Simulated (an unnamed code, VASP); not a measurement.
## One calculation of La3Be4, two programs

Contents of INCAR:

```
ALGO = Normal ; EDIFF = 1E-6
EDIFFG = -0.04 ; ENCUT = 600
GGA = PE ; IBRION = 2
ISIF = 3 ; ISMEAR = 0
LASPH = True ; LCHARG = False
LREAL = False ; LWAVE = False
NELM = 100 ; NSW = 90
PREC = Accurate ; SIGMA = 0.1
```

KPOINTS

```
k-points
0
Gamma
  4 4 4
```

POSCAR

```
La3Be4
1.0
    5.0620738100      0.0000000000      0.0000000000
    0.0000000000      5.0620738100      0.0000000000
    0.0000000000      0.0000000000      5.0620738100
La Be
3 4
Direct
    0.0000000000      0.0000000000      0.5000000000
    0.5000000000      0.0000000000      0.0000000000
    0.0000000000      0.5000000000      0.0000000000
    0.7206873300      0.7206873300      0.7206873300
    0.2793126700      0.2793126700      0.7206873300
    0.2793126700      0.7206873300      0.2793126700
    0.7206873300      0.2793126700      0.2793126700
```

Input for the unnamed code:

```yaml
crystal:
  lattice:
    - [5.06207381, 0.0, 0.0]
    - [0.0, 5.06207381, 0.0]
    - [0.0, 0.0, 5.06207381]
  atoms:
    - { symbol: La, position: [0.0, 0.0, 0.5] }
    - { symbol: La, position: [0.5, 0.0, 0.0] }
    - { symbol: La, position: [0.0, 0.5, 0.0] }
    - { symbol: Be, position: [0.72068733, 0.72068733, 0.72068733] }
    - { symbol: Be, position: [0.27931267, 0.27931267, 0.72068733] }
    - { symbol: Be, position: [0.27931267, 0.72068733, 0.27931267] }
    - { symbol: Be, position: [0.72068733, 0.27931267, 0.27931267] }
basis:
  ecutwfc: 420
kpoints:
  mp_grid: { grid: [4, 4, 4] }
hamiltonian:
  xc: pbe
scf:
  occupations: { method: gaussian, width: 0.1 }
  lower_state_search: "off"
output:
  forces: true
  stress: true
  eigenvalues: true
relax:
  adjacent_minimum: "off"
  f_tol: 0.04
  max_steps: 70
  cell: { stress_tol: 0.4 }
```

Change from the starting cell: species swapped into the Ge3As4 type (P-43m, No. 215).

Alike in both runs: task relaxation of cell and atoms; functional PBE; k mesh 4 × 4 × 4; occupations gaussian, width 0.1 eV; no spin polarisation.

```csv
,VASP,unnamed code
version,VASP 6.6.1,unnamed code
potentials or method,"VASP PAW PBE potentials, release 64 (La, Be), cutoff 600 eV","scalar-relativistic, plane waves, PAW"
valence electrons in the cell,41,41
```

The unnamed code gave:

| Property | Result |
| --- | --- |
| gap on the k mesh at the Fermi level, each at its own relaxed structure (eV) | none |
| relaxed volume (Å³/atom) | 23.75 |
| relaxed cell length with the largest relative difference (Å) | 5.498 |

Question: Estimate VASP's values.

Answer: gap on the k mesh at the Fermi level, each at its own relaxed structure (eV): none; relaxed volume (Å³/atom): 23.86; relaxed cell length with the largest relative difference (Å): 5.507.

A gap of «none» marks a metal or a gap that the smearing closes.

Spin-orbit coupling is off throughout. Noted on VASP's run: the volume moved by over 15 %.

Time and hardware:

|  | unnamed code | VASP |
| --- | --- | --- |
| wall time | 34 s | not given |
| run on | 1 thread | 1 core |
| processor | Arm Neoverse V2 | Intel Xeon 6975P-C (Granite Rapids) |
| launch command | `dft run input.yaml --threads 1 --pin off --max-ram 2048MiB --backend cpu --events-out ev --progress --plain --runs-dir out` | `mpirun -np 1 vasp_std > vasp.out` |

Each time is that of a single run on a host shared with other jobs, which can slow it. The unnamed code's time covers its whole relaxation, of 8 steps. The unnamed code was a development build. These times show the scale of the cost.
